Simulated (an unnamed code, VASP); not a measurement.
# Two plane-wave programs on Sc2TiN3

File INCAR:

```
PREC = Accurate
ENCUT = 600
EDIFF = 1E-7
ISMEAR = 0
SIGMA = 0.15
LREAL = F
LASPH = T
NELM = 200
ALGO = Normal
ISIF = 3
LWAVE = F
LCHARG = F
ISPIN = 2
MAGMOM = 0 0 1 0 0 0
LORBIT = 11
LMAXMIX = 4
GGA = PE
IBRION = 2
NSW = 36
EDIFFG = -0.08
GGA_COMPAT = F
NELMIN = 4
```

KPOINTS

```
regular mesh
0
Gamma
  4 4 2
```

POSCAR

```
Sc2TiN3
1.0
    3.7903064800      0.0000000000      0.0000000000
   -1.8951532400      3.2825017000      0.0000000000
    0.0000000000      0.0000000000      7.6503777700
Sc Ti N
2 1 3
Direct
    0.6666666700      0.3333333300      0.2494100000
    0.6666666700      0.3333333300      0.7505900000
    0.0000000000      0.0000000000      0.0000000000
    0.0000000000      0.0000000000      0.5000000000
    0.3333333300      0.6666666700      0.0000000000
    0.3333333300      0.6666666700      0.5000000000
```

Input for the unnamed code:

```yaml
crystal:
  lattice:
    - [3.79030648, 0.0, 0.0]
    - [-1.89515324, 3.2825017, 0.0]
    - [0.0, 0.0, 7.65037777]
  atoms:
    - { symbol: Sc, position: [0.66666667, 0.33333333, 0.24941] }
    - { symbol: Sc, position: [0.66666667, 0.33333333, 0.75059] }
    - { symbol: Ti, position: [0.0, 0.0, 0.0], spin: 1.0 }
    - { symbol: "N", position: [0.0, 0.0, 0.5] }
    - { symbol: "N", position: [0.33333333, 0.66666667, 0.0] }
    - { symbol: "N", position: [0.33333333, 0.66666667, 0.5] }
basis:
  ecutwfc: 420
kpoints:
  mp_grid: { grid: [4, 4, 2] }
hamiltonian:
  xc: pbe
scf:
  occupations: { method: gaussian, width: 0.15 }
  lower_state_search: "off"
output:
  forces: true
  stress: true
  eigenvalues: true
  populations: true
magnetization:
  spin_polarized: true
relax:
  adjacent_minimum: "off"
  f_tol: 0.08
  max_steps: 16
  cell: { stress_tol: 0.8 }
```

Change from the starting cell: species swapped into the La2Al3Ge type (P-6m2, No. 187).

Alike in both runs: task relaxation of cell and atoms; functional PBE; k mesh 4 × 4 × 2; occupations gaussian, width 0.15 eV; collinear spin.

```csv
,VASP,unnamed code
version,VASP 6.6.1,unnamed code
potentials or method,"VASP PAW PBE potentials, release 64 (Sc_sv, Ti_sv, N)","scalar-relativistic, plane waves, PAW"
plane-wave cutoff (eV),600,420
valence electrons in the cell,49,49
```

The unnamed code gave:

| Item | Value |
| --- | --- |
| gap on the k mesh at the Fermi level, each at its own relaxed structure (eV) | none |
| net moment per atom (μB) | 0.07 |
| size of the moment on the site where the two differ most (μB) | 0.15 |
| relaxed volume (Å³/atom) | 13.44 |
| relaxed length of the cell vector where the two differ most in proportion (Å) | 8.056 |

Problem. What did VASP give for the same quantities?

Solution. gap on the k mesh at the Fermi level, each at its own relaxed structure (eV): none; net moment per atom (μB): 0.00; size of the moment on the site where the two differ most (μB): 0.00; relaxed volume (Å³/atom): 13.45; relaxed length of the cell vector where the two differ most in proportion (Å): 8.036.

Site moments also hang on the region over which each program counts them. A gap of «none» marks a metal or a gap that the smearing closes.

The k mesh is coarse, so the values compare programs but aren't converged. Noted on VASP's run: the volume moved by over 15 %.

Run times:

|  | unnamed code | VASP |
| --- | --- | --- |
| wall time | 37 s | not given |
| run on | 1 thread | 1 core |
| processor | Intel Xeon 6975P-C (Granite Rapids) | virtual AMD Turin |
| launch command | `dft run input.yaml --threads 1 --pin off --max-ram 2560MiB --backend cpu --events-out ev --progress --plain --runs-dir out` | `mpirun -np 1 vasp_std > vasp.out` |

Each time is that of a single run on a shared host, so it is rough. The unnamed code's time covers its whole relaxation, of 9 steps. The unnamed code was a development build.
